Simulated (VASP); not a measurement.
Write the native input for VASP 6.6.1 that does the following.

* Task: electric field gradients
* Functional: PBE
* Potentials or basis: VASP PAW PBE potentials, release 64 (C, Zn)
* Cutoff: 520 eV
* k mesh: 11 × 11 × 11, shifted
* Occupations: fermi-dirac, width 0.08 eV
* Spin: no spin polarisation
* Dipole correction: no
* Further INCAR settings: ALGO = Normal; EDIFF = 1e-08; NBANDS = 21; ISYM = 0

The structure of Zn2C (fluorite type) lies in POSCAR:

```
Zn2C
1.0
   -0.0195331916      2.6044255414      2.6044255414
    2.6044255414     -0.0195331916      2.6044255414
    2.5848923498      2.5848923498      0.0000000000
C Zn
1 2
Direct
    0.0000000000      0.0000000000      0.0000000000
    0.2500000000      0.2500000000      0.2500000000
    0.7500000000      0.7500000000      0.7500000000
```

These files were run (other wordings do the same):

INCAR

```
SYSTEM = Zn2C
PREC = Accurate
ENCUT = 520
EDIFF = 1E-8
ISMEAR = -1
SIGMA = 0.08
LREAL = .FALSE.
LASPH = .TRUE.
NELM = 80
ALGO = Normal
ISIF = 2
LWAVE = .FALSE.
LCHARG = .FALSE.
GGA = PE
LEFG = .TRUE.
ISYM = 0
NBANDS = 21
```

KPOINTS

```
Automatic mesh
0
Gamma
  11 11 11
  0.5 0.5 0.5
```

Potentials or basis: VASP PAW PBE potentials, release 64 (C, Zn).

Launch:

```bash
$ cat potpaw_PBE.64/C/POTCAR potpaw_PBE.64/Zn/POTCAR > POTCAR
$ mpirun -np 1 vasp_std > vasp.out
```

Results of the run:

```yaml
Pressure: 0.6 GPa
Band_gap_on_the_k_mesh: 0.36 eV
Largest_electric_field_gradient_by_atom: C -1.8; Zn +3.7 V/Å²
```

Caveat: without QUAD_EFG the Cq values of the log hold for a quadrupole moment of 1 mb, not for the nuclei; a shifted mesh leaves out Γ, where band edges can lie.

Run time: 16 min on 1 thread of Intel(R) Xeon(R) Processor (Emerald Rapids), with other jobs on the host, peak memory 0.88 GiB.
